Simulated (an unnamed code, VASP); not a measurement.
# One calculation of C13O, two programs

INCAR

```
PREC = Accurate
ENCUT = 520
EDIFF = 1E-6
ISMEAR = 0
SIGMA = 0.05
LREAL = F
LASPH = T
NELM = 80
ALGO = Normal
ISIF = 2
LWAVE = F
LCHARG = F
LDIPOL = T
IDIPOL = 3
DIPOL = 0.5 0.5 0.307
GGA = PE
IVDW = 12
NBANDS = 42
```

File KPOINTS:

```
regular mesh
0
Gamma
  6 8 1
```

File POSCAR:

```
C13O
1.0
    4.9292228556      0.0000000000      0.0000000000
    0.6166369004      3.5586578569      0.0000000000
    0.0000000000      0.0000000000     23.5476436662
C O
13 1
Direct
    0.3564276904      0.1499632950      0.1698683765
    0.8564276904      0.1499632950      0.1698683765
    0.0989390319      0.2099625321      0.1987042506
    0.5989390319      0.2099625321      0.1987042506
    0.0841110515      0.3299262085      0.2563592746
    0.5841110516      0.3299262085      0.2563592746
    0.3266667349      0.3895095996      0.2844286850
    0.8266667349      0.3895095996      0.2844286850
    0.3105178057      0.5194460749      0.3444814082
    0.8105178057      0.5194460749      0.3444814082
    0.0532190510      0.5779316571      0.3693636522
    0.5532190510      0.5779316571      0.3693636522
    0.0532190510      0.8279316571      0.5498488023
    0.0532190510      0.8279316571      0.5010116440
```

Input for the unnamed code:

```yaml
crystal:
  lattice:
    - [4.9292228556, 0.0, 0.0]
    - [0.6166369004, 3.5586578569, 0.0]
    - [0.0, 0.0, 23.5476436662]
  atoms:
    - { symbol: C, position: [0.3564276904, 0.149963295, 0.1698683765] }
    - { symbol: C, position: [0.8564276904, 0.149963295, 0.1698683765] }
    - { symbol: C, position: [0.0989390319, 0.2099625321, 0.1987042506] }
    - { symbol: C, position: [0.5989390319, 0.2099625321, 0.1987042506] }
    - { symbol: C, position: [0.0841110515, 0.3299262085, 0.2563592746] }
    - { symbol: C, position: [0.5841110516, 0.3299262085, 0.2563592746] }
    - { symbol: C, position: [0.3266667349, 0.3895095996, 0.284428685] }
    - { symbol: C, position: [0.8266667349, 0.3895095996, 0.284428685] }
    - { symbol: C, position: [0.3105178057, 0.5194460749, 0.3444814082] }
    - { symbol: C, position: [0.8105178057, 0.5194460749, 0.3444814082] }
    - { symbol: C, position: [0.053219051, 0.5779316571, 0.3693636522] }
    - { symbol: C, position: [0.553219051, 0.5779316571, 0.3693636522] }
    - { symbol: O, position: [0.053219051, 0.8279316571, 0.501011644] }
    - { symbol: C, position: [0.053219051, 0.8279316571, 0.5498488023] }
basis:
  ecutwfc: 420
kpoints:
  mp_grid: { grid: [6, 8, 1] }
hamiltonian:
  xc: pbe
  pseudopotentials: { kind: paw, paw: { folder: soft_1 } }
  dispersion: d3bj
scf:
  occupations: { method: gaussian, width: 0.05 }
output:
  forces: true
  eigenvalues: true
efield:
  axis: 3
  dipole_correction: true
  ramp_width: 0.04
```

Alike in both runs: task single point; functional PBE; dispersion D3(BJ); k mesh 6 × 8 × 1; occupations gaussian, width 0.05 eV; no spin polarisation.

|  | VASP | unnamed code |
| --- | --- | --- |
| version | VASP 6.6.1 | unnamed code |
| potentials or method | VASP PAW PBE potentials, release 64 (C, O) | scalar-relativistic, plane waves, PAW |
| plane-wave cutoff (eV) | 520 | 420 |
| valence electrons in the cell | 58 | 58 |

The unnamed code gave:

- gap on the k mesh at the Fermi level (eV): none
- rms of the force components (eV/Å): 0.950

Which values does VASP return?

gap on the k mesh at the Fermi level (eV): none; rms of the force components (eV/Å): 0.897.

A gap of «none» marks a metal or a gap that the smearing closes.

Noted on VASP's run: the standard files for N, O and F lose accuracy on very short bonds.

Run times:

- unnamed code: 58 s of wall time on 1 thread of an Arm Neoverse V2, started by `dft run input.yaml --threads 1 --pin off --max-ram 3072MiB --backend cpu --events-out ev --progress --plain --runs-dir out`.

Each time is that of a single run on a host shared with other jobs, which can slow it. A run may also have computed things that aren't shown. The unnamed code was a development build. These times show the scale of the cost.
